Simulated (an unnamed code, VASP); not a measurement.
One calculation of FeCo4, two programs

```
CELL_PARAMETERS angstrom
-2.79387 2.79387 1.77623
2.79387 -2.79387 1.77623
2.79387 2.79387 -1.77623
ATOMIC_POSITIONS crystal
Fe 0.00000 0.00000 0.00000
Co 0.80244 0.40332 0.20576
Co 0.19756 0.59668 0.79424
Co 0.59668 0.80244 0.39912
Co 0.40332 0.19756 0.60088
```

Alike in both runs: functional PBE; k mesh 6 × 6 × 6; occupations gaussian, width 0.1 eV; collinear spin.

The unnamed code relaxed the structure, and its values are those at the end. VASP's run is a single point on that final structure, the one shown.

|  | VASP | unnamed code |
| --- | --- | --- |
| version | VASP 6.6.1 | unnamed code |
| potentials or method | VASP PAW PBE potentials, release 64 (Fe, Co) | scalar-relativistic, plane waves, PAW |
| plane-wave cutoff (eV) | 600 | 420 |
| valence electrons in the cell | 44 | 84 |

VASP gave:

* gap on the k mesh at the Fermi level (eV): none
* pressure (GPa): -0.4
* rms of the force components (eV/Å): 0.000
* net moment per atom (μB): 1.83
* size of the moment on the site where the two differ most (μB): 1.65

Question: Which values does the unnamed code return?

Answer: gap on the k mesh at the Fermi level (eV): none; pressure (GPa): 0.2; rms of the force components (eV/Å): 0.005; net moment per atom (μB): 1.83; size of the moment on the site where the two differ most (μB): 1.71.

Site moments also hang on the region over which each program counts them. A gap of «none» marks a metal or a gap that the smearing closes. The functional is the same, so the differences come from potentials, cutoffs and numerics. VASP's potentials hold 44 valence electrons a cell and the unnamed code's 84, so a difference there can come from the potentials and not from the codes.

Run times:

- unnamed code: 136 s of wall time on 4 threads of an Intel Xeon at 2.5 GHz (Skylake/Cascade Lake), started by `dft run input.yaml --threads 4 --pin off --max-ram 8192MiB --backend cpu --events-out ev --progress --plain --runs-dir out`.

Each run was timed once on a host shared with other jobs, which can slow it. The unnamed code's time covers its whole relaxation, of 5 steps. The unnamed code was a development build.
